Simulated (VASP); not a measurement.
## Al: single point with r2SCAN

Crystal: Al.

```
Al
1.0
     2.72157    0.00000    0.00000
     0.00000    2.72157    0.00000
     0.00000    0.00000    2.72157
Al
1
Direct
  0.00000 0.00000 0.00000
```

- Program: VASP 6.6.1
- Task: single point
- Functional: r2SCAN
- Potentials or basis: VASP PAW PBE potentials, release 64 (Al)
- Cutoff: 550 eV
- k mesh: 15 × 15 × 15
- Occupations: fermi-dirac, width 0.05 eV
- Spin: no spin polarisation

```json
{
  "Pressure": "-1.0 GPa"
}
```

Levels at points of the mesh, in eV from the Fermi level:
```
           k point  band 1  band 2  band 3  band 4  band 5
(0.00, 0.00, 0.00)  -10.10    8.44    8.44    9.81    9.81
```

Run time: 65 s on 1 thread of Intel Xeon 8259CL, on a shared host, peak memory 0.15 GiB.

Caveat: the PAW data sets were made with another functional, which shifts forces and pressure a little.
